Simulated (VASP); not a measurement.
Input of a VASP 6.6.1 run:

Contents of INCAR:

```
PREC = Accurate ; ENCUT = 750
EDIFF = 1E-6 ; ISMEAR = -1
SIGMA = 0.1 ; LREAL = False
LASPH = True ; NELM = 120
ALGO = Normal ; ISIF = 2
LWAVE = False ; LCHARG = False
NBANDS = 12 ; GGA_COMPAT = False
```

Contents of KPOINTS:

```
regular mesh
0
Gamma
  14 14 14
```

The input POSCAR:

```
LiCl
1.0
    0.0000000000      2.4820641638      2.4820641638
    2.4820641638      0.0000000000      2.4820641638
    2.4820641638      2.4820641638      0.0000000000
Li Cl
1 1
Direct
    0.0000000000      0.0000000000      0.0000000000
    0.5000000000      0.5000000000      0.5000000000
```

Potentials or basis: VASP PAW LDA potentials, release 64 (Li_sv, Cl).

Command:

```sh
$ cat potpaw_LDA.64/Li_sv/POTCAR potpaw_LDA.64/Cl/POTCAR > POTCAR
$ mpirun -np 1 vasp_std > vasp.out
```

Problem. What does it give for the pressure?

Solution. -0.1 GPa.

Problem. What does it give for the band gap on the k mesh?

Solution. 6.51 eV (least direct gap 6.61 eV).

A k mesh can miss the band edges.

Time and hardware: the LDA single point behind this (2 atoms in its input) needed 29 s (wall time) on one MPI rank of Intel Xeon (Emerald Rapids). The host was shared with other jobs, which can slow a run.
